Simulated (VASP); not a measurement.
# ZnPb2N2 (P-3m1) in VASP: single point with PBE+D3(BJ)

Aim: the single point of ZnPb2N2 with PBE+D3(BJ).

Everything below comes from runs of VASP 6.6.1. Logs are shortened: lines on timing, memory, paths and dates and some standing lists are left out, and cuts for length are marked.

## 1. The cell of the first run

It takes space group P-3m1 (No. 164, trigonal). Conventional cell: a = 3.674 Å, b = 3.674 Å, c = 9.267 Å, α = 90.00°, β = 90.00°, γ = 120.00°. Within 2.4 Å of Zn (site symmetry -3m) lie 2 N at 1.84 Å. Within 3.1 Å of Pb (site symmetry 3m) lie 3 N at 2.37 Å. N (site symmetry 3m) has 1 Zn at 1.84 Å and 3 Pb at 2.37 Å within 2.4 Å.

## 2. Single point, PBE+D3(BJ)

Input file INCAR:

```
SYSTEM = ZnPb2N2
  ALGO = Normal
  EDIFF = 1E-6
  ENCUT = 600
  GGA = PE
  GGA_COMPAT = .FALSE.
  ISIF = 2
  ISMEAR = 0
  IVDW = 12
  LASPH = .TRUE.
  LCHARG = .FALSE.
  LREAL = .FALSE.
  LWAVE = .FALSE.
  NBANDS = 33
  NELM = 120
  PREC = Accurate
  SIGMA = 0.1
```

Input file KPOINTS:

```
k-points
0
G
  6 6 2
  0 0 0
```

Input file POSCAR:

```
ZnPb2N2
1.0
    3.6736464919      0.0000000000      0.0000000000
   -1.8368232460      3.1814711865      0.0000000000
    0.0000000000      0.0000000000      9.2671568129
Zn Pb N
1 2 2
Direct
    0.0000000000      0.0000000000      0.5000000000
    0.6666666700      0.3333333300      0.1869330000
    0.3333333300      0.6666666700      0.8130670000
    0.0000000000      0.0000000000      0.6983190000
    0.0000000000      0.0000000000      0.3016810000
```

Potentials or basis: VASP PAW PBE potentials, release 64 (Zn, Pb_d, N).

Started as:

```sh
$ cat potpaw_PBE.64/Zn/POTCAR potpaw_PBE.64/Pb_d/POTCAR potpaw_PBE.64/N/POTCAR > POTCAR
$ mpirun -np 1 vasp_std > vasp.out
```

OUTCAR:

```text
SYSTEM = ZnPb2N2
   EDIFF = 1E-6
   ENCUT = 600
   GGA = PE
   ISIF = 2
   ISMEAR = 0
   IVDW = 12
   LASPH = .TRUE.
   LREAL = .FALSE.
   NELM = 120
   PREC = Accurate
 IVDW          = 12

 ion  position               nearest neighbor table
   1  0.000  0.000  0.500-   4 1.84   5 1.84   2 3.59   3 3.59   2 3.59   3 3.59   2 3.59   3 3.59

   2  0.667  0.333  0.187-   5 2.37   5 2.37   5 2.37   1 3.59   1 3.59   1 3.59   3 4.06   3 4.06
                             3 4.06
   3  0.333  0.667  0.813-   4 2.37   4 2.37   4 2.37   1 3.59   1 3.59   1 3.59   2 4.06   2 4.06
                             2 4.06
   4  0.000  0.000  0.698-   1 1.84   3 2.37   3 2.37   3 2.37
   5  0.000  0.000  0.302-   1 1.84   2 2.37   2 2.37   2 2.37

  LATTYP: Found a hexagonal cell.
 ALAT       =     3.6736464919
 C/A-ratio  =     2.5226044023

  Lattice vectors:

 A1 = (   3.6736464919,   0.0000000000,   0.0000000000)
 A2 = (  -1.8368232460,   3.1814711865,   0.0000000000)
 A3 = (   0.0000000000,   0.0000000000,   9.2671568129)

Analysis of symmetry for initial positions (statically):
=====================================================================
 Subroutine PRICEL returns:
 Original cell was already a primitive cell.

 Routine SETGRP: Setting up the symmetry group for a
 hexagonal supercell.

 Subroutine GETGRP returns: Found 12 space group operations
 (whereof 12 operations were pure point group operations)
 out of a pool of 24 trial point group operations.

The static configuration has the point symmetry D_3d.

Analysis of symmetry for dynamics (positions and initial velocities):
=====================================================================
 Subroutine PRICEL returns:
 Original cell was already a primitive cell.

 Routine SETGRP: Setting up the symmetry group for a
 hexagonal supercell.

 Subroutine GETGRP returns: Found 12 space group operations
 (whereof 12 operations were pure point group operations)
 out of a pool of 24 trial point group operations.

The dynamic configuration has the point symmetry D_3d.

 Subroutine INISYM returns: Found 12 space group operations
 (whereof 12 operations are pure point group operations),
 and found     1 'primitive' translations

----------------------------------------------------------------------------------------

                                     Primitive cell

  volume of cell :     108.3108

  direct lattice vectors                    reciprocal lattice vectors
     3.673646492  0.000000000  0.000000000     0.272209099  0.157159996  0.000000000
    -1.836823246  3.181471187  0.000000000     0.000000000  0.314319993  0.000000000
     0.000000000  0.000000000  9.267156813     0.000000000  0.000000000  0.107907961

  length of vectors
     3.673646492  3.673646492  9.267156813     0.314319993  0.314319993  0.107907961

  position of ions in fractional coordinates (direct lattice)
     0.000000000  0.000000000  0.500000000
     0.666666670  0.333333330  0.186933000
     0.333333330  0.666666670  0.813067000
     0.000000000  0.000000000  0.698319000
     0.000000000  0.000000000  0.301681000

  ion indices of the primitive-cell ions
   primitive index   ion index
                 1           1
                 2           2
                 3           3
                 4           4
                 5           5

----------------------------------------------------------------------------------------

 KPOINTS: k-points

Automatic generation of k-mesh.
 Grid dimensions read from file:
 generate k-points for:    6    6    2

 Generating k-lattice:

  Cartesian coordinates                     Fractional coordinates (reciprocal lattice)
     0.045368183  0.026193333  0.000000000     0.166666667  0.000000000  0.000000000
     0.000000000  0.052386665  0.000000000     0.000000000  0.166666667  0.000000000
     0.000000000  0.000000000  0.053953981     0.000000000  0.000000000  0.500000000

  Length of vectors
     0.052386665  0.052386665  0.053953981

  Shift w.r.t. Gamma in fractional coordinates (k-lattice)
     0.000000000  0.000000000  0.000000000

 Subroutine IBZKPT returns following result:
 ===========================================

 Found     14 irreducible k-points:

 Following reciprocal coordinates:
            Coordinates               Weight
  0.000000  0.000000  0.000000      1.000000
  0.166667 -0.000000  0.000000      6.000000
  0.333333 -0.000000  0.000000      6.000000
  0.500000 -0.000000  0.000000      3.000000
  0.166667  0.166667  0.000000      6.000000
  0.333333  0.166667  0.000000     12.000000
  0.333333  0.333333  0.000000      2.000000
  0.000000  0.000000  0.500000      1.000000
  0.166667 -0.000000  0.500000      6.000000
  0.333333 -0.000000  0.500000      6.000000
  0.500000 -0.000000  0.500000      3.000000
  0.166667  0.166667  0.500000      6.000000
  0.333333  0.166667  0.500000     12.000000
  0.333333  0.333333  0.500000      2.000000
   k-points           NKPTS =     14   k-points in BZ     NKDIM =     14   number of bands    NBANDS=     33
   number of dos      NEDOS =    301   number of ions     NIONS =      5
   total plane-waves  NPLWV =  72000
   dimension x,y,z NGX =    30 NGY =   30 NGZ =   80
   dimension x,y,z NGXF=    60 NGYF=   60 NGZF=  160
   ions per type =               1   2   2
   NGX,Y,Z   is equivalent  to a cutoff of  13.58, 13.58, 14.35 a.u.
   NGXF,Y,Z  is equivalent  to a cutoff of  27.15, 27.15, 28.70 a.u.
 SYSTEM =  ZnPb2N2
   PREC   = accura    normal or accurate (medium, high low for compatibility)
   ISTART =      0    job   : 0-new  1-cont  2-samecut
   ICHARG =      2    charge: 1-file 2-atom 10-const
   ISPIN  =      1    spin polarized calculation?
   LNONCOLLINEAR =      F non collinear calculations
   LSORBIT =      F    spin-orbit coupling
   LASPH  =      T    aspherical Exc in radial PAW
   ENCUT  =  600.0 eV  44.10 Ry    6.64 a.u.   7.34  7.34 18.51*2*pi/ulx,y,z
   NELM   =    120;   NELMIN=  2; NELMDL= -5     # of ELM steps
   EDIFF  = 0.1E-05   stopping-criterion for ELM
   LREAL  =      F    real-space projection
   EDIFFG = 0.1E-04   stopping-criterion for IOM
   NSW    =      0    number of steps for IOM
   IBRION =     -1    ionic relax: 0-MD 1-quasi-New 2-CG
   NFREE  =      0    steps in history (QN), initial steepest desc. (CG)
   ISIF   =      2    stress and relaxation
   ISYM   =      2    0-nonsym 1-usesym 2-fastsym
   POTIM  = 0.5000    time-step for ionic-motion
   TEBEG  =    0.0;   TEEND  =   0.0 temperature during run
   PSTRESS=    0.0 pullay stress
   NELECT =      50.0000    total number of electrons
   NUPDOWN=      -1.0000    fix difference up-down
   EMIN   =  10.00;   EMAX   =-10.00  energy-range for DOS
   EFERMI =   0.00;   METHOD = LEGACY
   ISMEAR =     0;   SIGMA  =   0.10  broadening in eV -4-tet -1-fermi 0-gaus
   EFERMI_NEDOS =   21; number of points for ismear=-14 and -15
   IALGO  =     38    algorithm
   IMIX   =      4    mixing-type and parameters
     AMIX     =   0.40;   BMIX     =  1.00
     AMIX_MAG =   1.60;   BMIX_MAG =  1.00
  volume/ion in A,a.u.               =      21.66       146.18
  Fermi-wavevector in a.u.,A,eV,Ry     =   1.265244  2.390964 21.780775  1.600842
  Thomas-Fermi vector in A             =   2.398507
   LORBIT       =      0    0 simple, 1 ext, 2 COOP (PROOUT), +10 PAW based schemes
   GGA     = PE    functional components
   LHFCALC =     F    Hartree Fock is set to
   AEXX    =    0.0000 exact exchange contribution
   IVDW    =    12    specifies the selected vdW correction
   LEPSILON=     F    determine dielectric tensor
   LRPA    =     F    only Hartree local field effects (RPA)
 non-spin polarized calculation
 Gauss-broadening in eV      SIGMA  =   0.10
  energy-cutoff  :      600.00
  volume of cell :      108.31
 maximum number of plane-waves:      3643
 NGX is ok and might be reduce to    30

 number of electron      49.9999999 magnetization

 Free energy of the ion-electron system (eV)
  ---------------------------------------------------
  ext. energy  EPLUGINS =         0.00000000
  ---------------------------------------------------
  free energy    TOTEN  =       -23.14611174 eV

  energy without entropy =      -23.14611168  energy(sigma->0) =      -23.14611171

 E-fermi :   4.2572     XC(G=0):  -9.5014

 val. band max:        3.9120585946   @ k =   0.1667   0.1667   0.0000
 cond. band min:       4.5765660957   @ k =   0.0000   0.0000   0.0000
 fundamental gap:      0.6645075011
 Fermi energy:         4.2572465784

 k-point     1 :       0.0000    0.0000    0.0000
  band No.  band energies     occupation
      1     -12.3439      2.00000
      2     -12.3379      2.00000
      3     -12.2980      2.00000
      4     -12.2980      2.00000
      5     -12.2944      2.00000
      6     -12.2944      2.00000
[... 25 lines left out ...]
     32      10.8068      0.00000
     33      13.5324      0.00000

 k-point     2 :       0.1667   -0.0000    0.0000
  band No.  band energies     occupation
      1     -12.4292      2.00000
      2     -12.4142      2.00000
      3     -12.2623      2.00000
      4     -12.2569      2.00000
      5     -12.2535      2.00000
      6     -12.2499      2.00000
[... 25 lines left out ...]
     32      11.0207      0.00000
     33      11.8851      0.00000

 k-point     3 :       0.3333   -0.0000    0.0000
  band No.  band energies     occupation
      1     -12.5861      2.00000
      2     -12.5569      2.00000
      3     -12.2578      2.00000
      4     -12.2533      2.00000
      5     -12.2092      2.00000
      6     -12.1868      2.00000
[... 25 lines left out ...]
     32      10.3270      0.00000
     33      11.1611      0.00000

 k-point     4 :       0.5000   -0.0000    0.0000
  band No.  band energies     occupation
      1     -12.6563      2.00000
      2     -12.6220      2.00000
      3     -12.2779      2.00000
      4     -12.2702      2.00000
      5     -12.2105      2.00000
      6     -12.1833      2.00000
[... 25 lines left out ...]
     32       9.9267      0.00000
     33      11.1599      0.00000

 k-point     5 :       0.1667    0.1667    0.0000
  band No.  band energies     occupation
      1     -12.5319      2.00000
      2     -12.5065      2.00000
      3     -12.2508      2.00000
      4     -12.2400      2.00000
      5     -12.2226      2.00000
      6     -12.2185      2.00000
[... 244 lines left out ...]
 k-point    12 :       0.1667    0.1667    0.5000
  band No.  band energies     occupation
      1     -12.5286      2.00000
      2     -12.5105      2.00000
      3     -12.2512      2.00000
      4     -12.2400      2.00000
      5     -12.2214      2.00000
      6     -12.2196      2.00000
[... 25 lines left out ...]
     32      10.4186      0.00000
     33      10.8928      0.00000

 k-point    13 :       0.3333    0.1667    0.5000
  band No.  band energies     occupation
      1     -12.6149      2.00000
      2     -12.5964      2.00000
      3     -12.2493      2.00000
      4     -12.2445      2.00000
      5     -12.2269      2.00000
      6     -12.2062      2.00000
[... 25 lines left out ...]
     32       9.4050      0.00000
     33      10.6915      0.00000

 k-point    14 :       0.3333    0.3333    0.5000
  band No.  band energies     occupation
      1     -12.6123      2.00000
      2     -12.5947      2.00000
      3     -12.2448      2.00000
      4     -12.2448      2.00000
      5     -12.1979      2.00000
      6     -12.1740      2.00000
[... 25 lines left out ...]
     32       9.9225      0.00000
     33       9.9225      0.00000

------------------------ aborting loop because EDIFF is reached ----------------------------------------

 Edisp (eV)   -1.22974

 E8    (eV) :    -0.5467

  FORCE on cell =-STRESS in cart. coord.  units (eV):
  Direction    XX          YY          ZZ          XY          YZ          ZX
  --------------------------------------------------------------------------------------
  -------------------------------------------------------------------------------------
  Total      -1.34588    -1.34588    -1.43925     0.00000     0.00000     0.00000
  in kB     -19.90883   -19.90883   -21.28990     0.00000     0.00000     0.00000
  external pressure =      -20.37 kB  Pullay stress =        0.00 kB

 VOLUME and BASIS-vectors are now :
 -----------------------------------------------------------------------------
  energy-cutoff  :      600.00
  volume of cell :      108.31
      direct lattice vectors                 reciprocal lattice vectors
     3.673646492  0.000000000  0.000000000     0.272209099  0.157159996  0.000000000
    -1.836823246  3.181471187  0.000000000     0.000000000  0.314319993  0.000000000
     0.000000000  0.000000000  9.267156813     0.000000000  0.000000000  0.107907961

 POSITION                                       TOTAL-FORCE (eV/Angst)
 -----------------------------------------------------------------------------------
      0.00000      0.00000      4.63358         0.000000      0.000000      0.000000
      1.83682      1.06049      1.73234         0.000000     -0.000000      0.030397
     -0.00000      2.12098      7.53482        -0.000000      0.000000     -0.030397
      0.00000      0.00000      6.47143         0.000000     -0.000000     -0.018242
      0.00000      0.00000      2.79573         0.000000      0.000000      0.018242
 -----------------------------------------------------------------------------------
    total drift:                                0.000000     -0.000000     -0.000000

  FREE ENERGIE OF THE ION-ELECTRON SYSTEM (eV)
  ---------------------------------------------------
  free  energy   TOTEN  =       -24.3758508176 eV

  energy  without entropy=      -24.3758507569  energy(sigma->0) =      -24.37585079
```

Run time: 84 s. Hardware: 1 thread of Intel Xeon 8481C, shared host; peak memory 0.28 GiB.

What came out:

```
Free energy                : -24.3759 eV
Pressure                   : -2.0 GPa
Largest force              : 0.030 eV/Å
Band gap on the k mesh     : 0.66 eV (least direct gap 1.37 eV)
Dispersion energy per atom : -0.246 eV
```

Forces in eV/Å, atoms in the order of the input:
```
Zn   0.000  0.000  0.000
Pb   0.000  0.000  0.030
Pb   0.000  0.000 -0.030
N    0.000  0.000 -0.018
N    0.000  0.000  0.018
```

Levels at points of the mesh, in eV from the valence-band top:
| k point | band 21 | band 22 | band 23 | band 24 | band 25 | band 26 | band 27 | band 28 | band 29 | band 30 |
| --- | --- | --- | --- | --- | --- | --- | --- | --- | --- | --- |
| (0.00, 0.00, 0.00) | -1.17 | -1.17 | -0.85 | -0.71 | -0.71 | 0.66 | 3.47 | 3.94 | 6.48 | 6.48 |
| (0.50, 0.00, 0.00) | -3.24 | -2.12 | -1.86 | -1.58 | -1.01 | 1.88 | 1.89 | 2.82 | 4.08 | 5.45 |
| (0.00, 0.00, 0.50) | -1.41 | -1.18 | -1.18 | -0.70 | -0.70 | 0.80 | 3.23 | 4.41 | 6.45 | 6.45 |
| (0.50, 0.00, 0.50) | -3.51 | -2.07 | -1.64 | -1.21 | -1.17 | 1.18 | 1.54 | 3.63 | 4.47 | 5.46 |

Caveat: spin-orbit coupling is left out, which moves the levels of the heavy elements.
